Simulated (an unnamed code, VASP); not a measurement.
**One calculation of IrS, two programs**

The input POSCAR:

```
IrS
1.0
    0.0000000000      2.4605182162      2.4605182162
    2.4605182162      0.0000000000      2.4605182162
    2.4605182162      2.4605182162      0.0000000000
Ir S
1 1
Direct
    0.5000000000      0.5000000000      0.5000000000
    0.0000000000      0.0000000000      0.0000000000
```

File INCAR.step1:

```
SYSTEM = IrS
PREC = Accurate
ENCUT = 620
ISMEAR = 0
SIGMA = 0.05
LREAL = .FALSE.
LASPH = .TRUE.
NELM = 200
LMAXMIX = 4
LDAU = .TRUE.
LDAUTYPE = 2
LDAUL = 2 -1
LDAUU = 4 0
LDAUJ = 0 0
NBANDS = 18
GGA = PE
ALGO = Normal
EDIFF = 1E-5
LWAVE = .TRUE.
LCHARG = .FALSE.
GGA_COMPAT = .FALSE.
```

File INCAR.step2:

```
SYSTEM = IrS
PREC = Accurate
ENCUT = 620
EDIFF = 1E-6
ISMEAR = 0
SIGMA = 0.05
LREAL = .FALSE.
LASPH = .TRUE.
NELM = 200
ALGO = Normal
ISIF = 2
LWAVE = .FALSE.
LCHARG = .FALSE.
LMAXMIX = 4
LDAU = .TRUE.
LDAUTYPE = 2
LDAUL = 2 -1
LDAUU = 4 0
LDAUJ = 0 0
LDAUPRINT = 1
METAGGA = R2SCAN
LMIXTAU = .TRUE.
NBANDS = 18
ISTART = 1
GGA_COMPAT = .FALSE.
```

Contents of KPOINTS:

```
regular mesh
0
G
  12 12 12
  0 0 0
```

Input for the unnamed code:

```yaml
crystal:
  lattice:
    - [0.0, 2.4605182162, 2.4605182162]
    - [2.4605182162, 0.0, 2.4605182162]
    - [2.4605182162, 2.4605182162, 0.0]
  atoms:
    - { symbol: Ir, position: [0.5, 0.5, 0.5] }
    - { symbol: S, position: [0.0, 0.0, 0.0] }
basis:
  ecutwfc: 500
  ecutrho_ratio: 4
kpoints:
  mp_grid: { grid: [12, 12, 12] }
hamiltonian:
  xc: r2scan
  hubbard: { sites: [{ species: Ir, l: d, u_eff: 4.0 }], double_counting: fll }
scf:
  occupations: { method: gaussian, width: 0.05 }
output:
  forces: true
  stress: true
```

Alike in both runs: task single point; functional r2SCAN; k mesh 12 × 12 × 12; occupations gaussian, width 0.05 eV; no spin polarisation; Hubbard terms Ir d U = 4.0 eV.

|  | VASP | unnamed code |
| --- | --- | --- |
| version | VASP 6.6.1 | unnamed code |
| potentials or method | VASP PAW PBE potentials, release 64 (Ir_sv_GW, S) | scalar-relativistic, plane waves, PAW |
| plane-wave cutoff (eV) | 620 | 500 |
| valence electrons in the cell | 23 | 23 |

The unnamed code gave:

* pressure (GPa): 2.0

Q: Estimate VASP's values.

A: Pressure (GPa): 1.9.

VASP's potentials were made for PBE, not for r2SCAN. The programs project onto different local orbitals, so the same U acts differently, and such runs can settle in different states. The unnamed code's warnings: filled band counts differ across k points.

Neither program's run includes spin-orbit coupling.

Time and hardware:

- unnamed code: 3.7 s of wall time on 2 threads of an Arm Neoverse V2, started by `dft run input.yaml --threads 2 --pin off --max-ram 2662MiB --backend cpu --events-out ev --progress --plain --runs-dir out`.

Each time is that of a single run on a host shared with other jobs, which can slow it. A time includes anything else that the run computed. The unnamed code was a development build. These times show the scale of the cost.
